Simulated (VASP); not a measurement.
Here is a VASP 6.6.1 calculation.

Contents of INCAR:

```
SYSTEM = Hf
ALGO     = Normal         ! electronic algorithm
EDIFF    = 1E-6           ! SCF threshold, eV
ENCUT    = 500            ! plane-wave cutoff, eV
GGA      = PE             ! functional
GGA_COMPAT= .FALSE.      
ISIF     = 2              ! what is computed and relaxed
ISMEAR   = 0              ! smearing method
LASPH    = .TRUE.         ! aspherical terms in the spheres
LCHARG   = .TRUE.         ! write CHGCAR
LELF     = .TRUE.         ! ELF
LREAL    = .FALSE.        ! projectors in reciprocal space
LVHAR    = .TRUE.       
LWAVE    = .FALSE.        ! write WAVECAR
NBANDS   = 17             ! bands
NELM     = 120            ! most SCF steps
PREC     = Accurate       ! precision mode
SIGMA    = 0.1            ! smearing width, eV
```

KPOINTS

```
k-points
0
G
  15 15 8
  0 0 0
```

File POSCAR:

```
Hf
1.0
    3.2050008957      0.0000000000      0.0000000000
   -1.6025004478      2.7756121948      0.0000000000
    0.0000000000      0.0000000000      5.0665808531
Hf
2
Direct
    0.3333333333      0.6666666667      0.2500000000
    0.6666666667      0.3333333333      0.7500000000
```

Potentials or basis: VASP PAW PBE potentials, release 64 (Hf_pv).

The run is started by

```sh
$ cat potpaw_PBE.64/Hf_pv/POTCAR > POTCAR
$ mpirun -np 1 vasp_std > vasp.out
```

Question: Estimate the pressure.

Answer: -0.4 GPa.

Question: Predict the band gap on the k mesh.

Answer: Zero (bands 10 and 11 overlap by 1.61 eV).

Stress tensor (GPa, compression positive):
```
-0.42  0.00  0.00
 0.00 -0.42  0.00
 0.00  0.00 -0.49
```

Caveat: spin-orbit coupling is left out, which moves the levels of the heavy elements.

Cost: the PBE single point behind this (2 atoms in its input) needed 46 s on one MPI rank of Intel Xeon 8481C. The host was shared with other jobs.
